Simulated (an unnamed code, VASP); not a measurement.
**HPb4: VASP beside the unnamed code**

```
H Pb
1.0
     5.12443    0.00000    0.00000
     0.00000    5.12443    0.00000
     0.00000    0.00000    5.12443
H Pb
1 4
Cartesian
  2.5622 2.5622 2.5622
  0.0000 0.0000 0.0000
  2.5622 2.5622 0.0000
  2.5622 0.0000 2.5622
  0.0000 2.5622 2.5622
```

Change from the starting cell: species swapped into the Mn4N type (Pm-3m, No. 221).

Alike in both runs: task relaxation of cell and atoms; functional PBE; k mesh 8 × 8 × 8; occupations gaussian, width 0.1 eV; no spin polarisation.

```csv
,VASP,unnamed code
version,VASP 6.6.1,unnamed code
potentials or method,"VASP PAW PBE potentials, release 64 (H, Pb_d)","scalar-relativistic, plane waves, PAW"
plane-wave cutoff (eV),600,420
valence electrons in the cell,57,57
```

```csv
,VASP,unnamed code,unnamed code less VASP
"gap on the k mesh at the Fermi level, each at its own relaxed structure (eV)",none,none,-
relaxed volume (Å³/atom),26.41,26.38,-0.027
relaxed length of the cell vector where the two differ most in proportion (Å),5.092,5.090,-0.0017
```

A gap of «none» marks a metal or a gap that the smearing closes.

Neither program's run includes spin-orbit coupling.

Time and hardware:

|  | VASP | unnamed code |
| --- | --- | --- |
| wall time | not given | 47 s |
| run on | 1 core | 1 thread |
| processor | Intel Xeon 6975P-C (Granite Rapids) | Arm Neoverse V1 |
| launch command | `mpirun -np 1 vasp_std > vasp.out` | `dft run input.yaml --threads 1 --pin off --max-ram 2560MiB --backend cpu --events-out ev --progress --plain --runs-dir out` |

Each time is that of a single run on a host shared with other jobs, which can slow it. The unnamed code's time covers its whole relaxation, of 4 steps. The unnamed code was a development build. These times show the scale of the cost.
